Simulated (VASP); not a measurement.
# B2P3 (P6_3/mmc) in VASP: single point with PBE

Aim: the single point of B2P3 with PBE.

All numbers are computed with VASP 6.6.1; they aren't measurements. Logs are shortened: lines on timing, memory, paths and dates and some standing lists are left out, and cuts for length are marked.

## Step 1: The cell of the first run

The structure is hexagonal, space group P6_3/mmc (No. 194). The conventional cell has a = 3.161 Å, b = 3.161 Å, c = 15.512 Å, α = 90.00°, β = 90.00°, γ = 120.00°. Within 2.6 Å of B (site symmetry 3m) lie 6 P at 1.92 to 2.55 Å. P (site symmetry 3m) has 3 B at 1.92 Å within 2.5 Å. P (site symmetry -6m2) has 6 B at 2.55 Å and 12 P at 3.01 to 3.16 Å within 3.4 Å.

The cell was built from a structure type or drawn by symmetry, and may not be a known phase.

## Step 2: Single point, PBE

INCAR

```
SYSTEM = B2P3
PREC     = Accurate       ! precision mode
ENCUT    = 500            ! plane-wave cutoff, eV
EDIFF    = 1E-6           ! SCF threshold, eV
ISMEAR   = 0              ! smearing method
SIGMA    = 0.2            ! smearing width, eV
LREAL    = .False.        ! projectors in reciprocal space
LASPH    = .True.         ! aspherical terms in the spheres
NELM     = 120            ! most SCF steps
ALGO     = Normal         ! electronic algorithm
ISIF     = 2              ! what is computed and relaxed
LWAVE    = .False.        ! write WAVECAR
LCHARG   = .False.        ! write CHGCAR
GGA      = PE             ! functional
NBANDS   = 32             ! bands
GGA_COMPAT= .False.
```

KPOINTS

```
Automatic mesh
0
Gamma
  5 5 2
  0 0 0
```

POSCAR

```
B2P3
1.0
    3.1607620108     -0.0000000024      0.0000000000
   -1.5803810034      2.7373001979      0.0000000000
    0.0000000000      0.0000000000     15.5123411969
B P
4 6
Direct
    0.3333333333      0.6666666667      0.3649777852
    0.6666666667      0.3333333333      0.8649777852
    0.6666666667      0.3333333333      0.6350222148
    0.3333333333      0.6666666667      0.1350222148
    0.3333333333      0.6666666667      0.5959233827
    0.6666666667      0.3333333333      0.0959233827
    0.6666666667      0.3333333333      0.4040766173
    0.3333333333      0.6666666667      0.9040766173
    0.0000000000      0.0000000000      0.2500000000
    0.0000000000      0.0000000000      0.7500000000
```

Potentials or basis: VASP PAW PBE potentials, release 64 (B, P).

The run is started by

```
> cat potpaw_PBE.64/B/POTCAR potpaw_PBE.64/P/POTCAR > POTCAR
> mpirun -np 1 vasp_std > vasp.out
```

OUTCAR:

```text
SYSTEM = B2P3
   PREC = Accurate
   ENCUT = 500
   EDIFF = 1E-6
   ISMEAR = 0
   LREAL = .False.
   LASPH = .True.
   NELM = 120
   ISIF = 2
   GGA = PE

 ion  position               nearest neighbor table
   1  0.333  0.667  0.365-   7 1.92   7 1.92   7 1.92   9 2.55   9 2.55   9 2.55
   2  0.667  0.333  0.865-   8 1.92   8 1.92   8 1.92  10 2.55  10 2.55  10 2.55
   3  0.667  0.333  0.635-   5 1.92   5 1.92   5 1.92  10 2.55  10 2.55  10 2.55
   4  0.333  0.667  0.135-   6 1.92   6 1.92   6 1.92   9 2.55   9 2.55   9 2.55
   5  0.333  0.667  0.596-   3 1.92   3 1.92   3 1.92
   6  0.667  0.333  0.096-   4 1.92   4 1.92   4 1.92
   7  0.667  0.333  0.404-   1 1.92   1 1.92   1 1.92
   8  0.333  0.667  0.904-   2 1.92   2 1.92   2 1.92
   9  0.000  0.000  0.250-   1 2.55   4 2.55   1 2.55   4 2.55   1 2.55   4 2.55
  10  0.000  0.000  0.750-   2 2.55   3 2.55   2 2.55   3 2.55   2 2.55   3 2.55

  LATTYP: Found a hexagonal cell.
 ALAT       =     3.1607620108
 C/A-ratio  =     4.9077852568

  Lattice vectors:

 A1 = (   3.1607620108,  -0.0000000024,   0.0000000000)
 A2 = (  -1.5803810034,   2.7373001979,   0.0000000000)
 A3 = (   0.0000000000,   0.0000000000,  15.5123411969)

Analysis of symmetry for initial positions (statically):
=====================================================================
 Subroutine PRICEL returns:
 Original cell was already a primitive cell.

 Routine SETGRP: Setting up the symmetry group for a
 hexagonal supercell.

 Subroutine GETGRP returns: Found 24 space group operations
 (whereof 12 operations were pure point group operations)
 out of a pool of 24 trial point group operations.

The static configuration has the point symmetry D_3d.
 The point group associated with its full space group is D_6h.

Analysis of symmetry for dynamics (positions and initial velocities):
=====================================================================
 Subroutine PRICEL returns:
 Original cell was already a primitive cell.

 Routine SETGRP: Setting up the symmetry group for a
 hexagonal supercell.

 Subroutine GETGRP returns: Found 24 space group operations
 (whereof 12 operations were pure point group operations)
 out of a pool of 24 trial point group operations.

The dynamic configuration has the point symmetry D_3d.
 The point group associated with its full space group is D_6h.

 Subroutine INISYM returns: Found 24 space group operations
 (whereof 12 operations are pure point group operations),
 and found     1 'primitive' translations

----------------------------------------------------------------------------------------

                                     Primitive cell

  volume of cell :     134.2121

  direct lattice vectors                    reciprocal lattice vectors
     3.160762011 -0.000000002  0.000000000     0.316379404  0.182661734  0.000000000
    -1.580381003  2.737300198  0.000000000     0.000000000  0.365323468  0.000000000
     0.000000000  0.000000000 15.512341197     0.000000000  0.000000000  0.064464802

  length of vectors
     3.160762011  3.160762011 15.512341197     0.365323468  0.365323468  0.064464802

  position of ions in fractional coordinates (direct lattice)
     0.333333333  0.666666667  0.364977785
     0.666666667  0.333333333  0.864977785
     0.666666667  0.333333333  0.635022215
     0.333333333  0.666666667  0.135022215
     0.333333333  0.666666667  0.595923383
     0.666666667  0.333333333  0.095923383
     0.666666667  0.333333333  0.404076617
     0.333333333  0.666666667  0.904076617
     0.000000000  0.000000000  0.250000000
     0.000000000  0.000000000  0.750000000

  ion indices of the primitive-cell ions
   primitive index   ion index
                 1           1
                 2           2
                 3           3
                 4           4
                 5           5
                 6           6
                 7           7
                 8           8
                 9           9
                10          10

----------------------------------------------------------------------------------------

 KPOINTS: Automatic mesh

Automatic generation of k-mesh.
 Grid dimensions read from file:
 generate k-points for:    5    5    2

 Generating k-lattice:

  Cartesian coordinates                     Fractional coordinates (reciprocal lattice)
     0.063275881  0.036532347  0.000000000     0.200000000  0.000000000  0.000000000
     0.000000000  0.073064694  0.000000000     0.000000000  0.200000000  0.000000000
     0.000000000  0.000000000  0.032232401     0.000000000  0.000000000  0.500000000

  Length of vectors
     0.073064694  0.073064694  0.032232401

  Shift w.r.t. Gamma in fractional coordinates (k-lattice)
     0.000000000  0.000000000  0.000000000

 Subroutine IBZKPT returns following result:
 ===========================================

 Found     10 irreducible k-points:

 Following reciprocal coordinates:
            Coordinates               Weight
  0.000000  0.000000  0.000000      1.000000
  0.200000  0.000000  0.000000      6.000000
  0.400000  0.000000  0.000000      6.000000
  0.200000  0.200000  0.000000      6.000000
  0.400000  0.200000  0.000000      6.000000
  0.000000  0.000000  0.500000      1.000000
  0.200000  0.000000  0.500000      6.000000
  0.400000  0.000000  0.500000      6.000000
  0.200000  0.200000  0.500000      6.000000
  0.400000  0.200000  0.500000      6.000000
   k-points           NKPTS =     10   k-points in BZ     NKDIM =     10   number of bands    NBANDS=     32
   number of dos      NEDOS =    301   number of ions     NIONS =     10
   total plane-waves  NPLWV =  69120
   dimension x,y,z NGX =    24 NGY =   24 NGZ =  120
   dimension x,y,z NGXF=    48 NGYF=   48 NGZF=  240
   ions per type =               4   6
   NGX,Y,Z   is equivalent  to a cutoff of  12.62, 12.62, 12.86 a.u.
   NGXF,Y,Z  is equivalent  to a cutoff of  25.25, 25.25, 25.72 a.u.
 SYSTEM =  B2P3
   PREC   = accura    normal or accurate (medium, high low for compatibility)
   ISTART =      0    job   : 0-new  1-cont  2-samecut
   ICHARG =      2    charge: 1-file 2-atom 10-const
   ISPIN  =      1    spin polarized calculation?
   LNONCOLLINEAR =      F non collinear calculations
   LSORBIT =      F    spin-orbit coupling
   LASPH  =      T    aspherical Exc in radial PAW
   ENCUT  =  500.0 eV  36.75 Ry    6.06 a.u.   5.76  5.76 28.28*2*pi/ulx,y,z
   NELM   =    120;   NELMIN=  2; NELMDL= -5     # of ELM steps
   EDIFF  = 0.1E-05   stopping-criterion for ELM
   LREAL  =      F    real-space projection
   EDIFFG = 0.1E-04   stopping-criterion for IOM
   NSW    =      0    number of steps for IOM
   IBRION =     -1    ionic relax: 0-MD 1-quasi-New 2-CG
   NFREE  =      0    steps in history (QN), initial steepest desc. (CG)
   ISIF   =      2    stress and relaxation
   ISYM   =      2    0-nonsym 1-usesym 2-fastsym
   POTIM  = 0.5000    time-step for ionic-motion
   TEBEG  =    0.0;   TEEND  =   0.0 temperature during run
   PSTRESS=    0.0 pullay stress
   NELECT =      42.0000    total number of electrons
   NUPDOWN=      -1.0000    fix difference up-down
   EMIN   =  10.00;   EMAX   =-10.00  energy-range for DOS
   EFERMI =   0.00;   METHOD = LEGACY
   ISMEAR =     0;   SIGMA  =   0.20  broadening in eV -4-tet -1-fermi 0-gaus
   EFERMI_NEDOS =   21; number of points for ismear=-14 and -15
   IALGO  =     38    algorithm
   IMIX   =      4    mixing-type and parameters
     AMIX     =   0.40;   BMIX     =  1.00
     AMIX_MAG =   1.60;   BMIX_MAG =  1.00
  volume/ion in A,a.u.               =      13.42        90.57
  Fermi-wavevector in a.u.,A,eV,Ry     =   1.111461  2.100356 16.807884  1.235345
  Thomas-Fermi vector in A             =   2.248024
   LORBIT       =      0    0 simple, 1 ext, 2 COOP (PROOUT), +10 PAW based schemes
   GGA     = PE    functional components
   LHFCALC =     F    Hartree Fock is set to
   AEXX    =    0.0000 exact exchange contribution
   IVDW    =     0    specifies the selected vdW correction
   LEPSILON=     F    determine dielectric tensor
   LRPA    =     F    only Hartree local field effects (RPA)
 non-spin polarized calculation
 Gauss-broadening in eV      SIGMA  =   0.20
  energy-cutoff  :      500.00
  volume of cell :      134.21
 maximum number of plane-waves:      3430
 NGX is ok and might be reduce to    24
   NGX = 11   NGY = 11   NGZ = 57

 number of electron      42.0000007 magnetization

 Free energy of the ion-electron system (eV)
  ---------------------------------------------------
  ext. energy  EPLUGINS =         0.00000000
  ---------------------------------------------------
  free energy    TOTEN  =       -54.44947103 eV

  energy without entropy =      -54.39890689  energy(sigma->0) =      -54.42418896

 E-fermi :   6.9678     XC(G=0): -10.6759

 val. band max:        6.8619304484   @ k =   0.2000   0.2000   0.5000
 cond. band min:       7.0030347135   @ k =   0.0000   0.0000   0.0000
 fundamental gap:      0.1411042652
 Fermi energy:         6.9677836705

 k-point     1 :       0.0000    0.0000    0.0000
  band No.  band energies     occupation
      1      -8.4047      2.00000
      2      -8.2199      2.00000
      3      -7.6881      2.00000
      4      -7.3345      2.00000
      5      -4.5829      2.00000
      6      -4.0940      2.00000
[... 24 lines left out ...]
     31      11.9664      0.00000
     32      12.3562      0.00000

 k-point     2 :       0.2000    0.0000    0.0000
  band No.  band energies     occupation
      1      -7.7253      2.00000
      2      -7.5423      2.00000
      3      -7.0285      2.00000
      4      -6.6839      2.00000
      5      -3.9522      2.00000
      6      -3.4952      2.00000
[... 24 lines left out ...]
     31      12.6918      0.00000
     32      12.9542      0.00000
[... 243 lines left out ...]
     31      12.3635      0.00000
     32      12.3635      0.00000

 k-point    10 :       0.4000    0.2000    0.5000
  band No.  band energies     occupation
      1      -4.2952      2.00000
      2      -4.2952      2.00000
      3      -3.9360      2.00000
      4      -3.9360      2.00000
      5      -3.2743      2.00000
      6      -3.2743      2.00000
[... 24 lines left out ...]
     31      12.3909      0.00000
     32      12.3909      0.00000

------------------------ aborting loop because EDIFF is reached ----------------------------------------

  FORCE on cell =-STRESS in cart. coord.  units (eV):
  Direction    XX          YY          ZZ          XY          YZ          ZX
  --------------------------------------------------------------------------------------
  -------------------------------------------------------------------------------------
  Total       -0.2535162     -0.2535162     -0.1622429      0.0000000      0.0000000      0.0000000
  in kB       -3.0263886     -3.0263886     -1.9367994      0.0000000      0.0000000      0.0000000
  external PRESSURE =      -2.6631922 kB  Pullay stress =       0.0000000 kB

 VOLUME and BASIS-vectors are now :
 -----------------------------------------------------------------------------
  energy-cutoff  :      500.00
  volume of cell :      134.21
      direct lattice vectors                 reciprocal lattice vectors
     3.160762011 -0.000000002  0.000000000     0.316379404  0.182661734  0.000000000
    -1.580381003  2.737300198  0.000000000     0.000000000  0.365323468  0.000000000
     0.000000000  0.000000000 15.512341197     0.000000000  0.000000000  0.064464802

 POSITION                                       TOTAL-FORCE (eV/Angst)
 -----------------------------------------------------------------------------------
      0.00000      1.82487      5.66166         0.000000     -0.000000      0.001783
      1.58038      0.91243     13.41783        -0.000000     -0.000000      0.001783
      1.58038      0.91243      9.85068        -0.000000      0.000000     -0.001783
      0.00000      1.82487      2.09451         0.000000     -0.000000     -0.001783
      0.00000      1.82487      9.24417        -0.000000      0.000000      0.039899
      1.58038      0.91243      1.48800         0.000000     -0.000000      0.039899
      1.58038      0.91243      6.26817         0.000000     -0.000000     -0.039899
      0.00000      1.82487     14.02434        -0.000000      0.000000     -0.039899
      0.00000      0.00000      3.87809         0.000000     -0.000000     -0.000000
      0.00000      0.00000     11.63426         0.000000     -0.000000     -0.000000
 -----------------------------------------------------------------------------------
    total drift:                               -0.000000      0.000000      0.000000

  FREE ENERGIE OF THE ION-ELECTRON SYSTEM (eV)
  ---------------------------------------------------
  free  energy   TOTEN  =       -54.4494710264 eV

  energy  without entropy=      -54.3989068918  energy(sigma->0) =      -54.42418896
```

Run time: 66 s. Hardware: 1 thread of Intel Xeon 8259CL, shared host; peak memory 0.24 GiB.

Results:

| Quantity | Value |
| --- | --- |
| Free energy | -54.4495 eV |
| Pressure | -0.3 GPa |
| Largest force | 0.040 eV/Å |
| Band gap on the k mesh | zero (bands 21 and 22 overlap by 2.85 eV) |

Forces in eV/Å, atoms in the order of the input:
```
B    0.000  0.000  0.002
B    0.000  0.000  0.002
B    0.000  0.000 -0.002
B    0.000  0.000 -0.002
P    0.000  0.000  0.040
P    0.000  0.000  0.040
P    0.000  0.000 -0.040
P    0.000  0.000 -0.040
P    0.000  0.000  0.000
P    0.000  0.000  0.000
```

Levels at points of the mesh, in eV from the Fermi level:
```csv
k point,band 18,band 19,band 20,band 21,band 22,band 23,band 24,band 25
"(0.00, 0.00, 0.00)",-1.12,0.04,1.65,1.65,1.66,1.66,2.78,3.98
"(0.00, 0.00, 0.50)",-1.16,1.54,1.54,1.66,1.66,1.66,1.66,4.04
```

Caveat: the k points lie up to 0.46 Å⁻¹ apart, too coarse for converged energies and pressures of a metal; this functional lacks dispersion, which binds the layers, so the pressure and a relaxed spacing across them are unreliable.
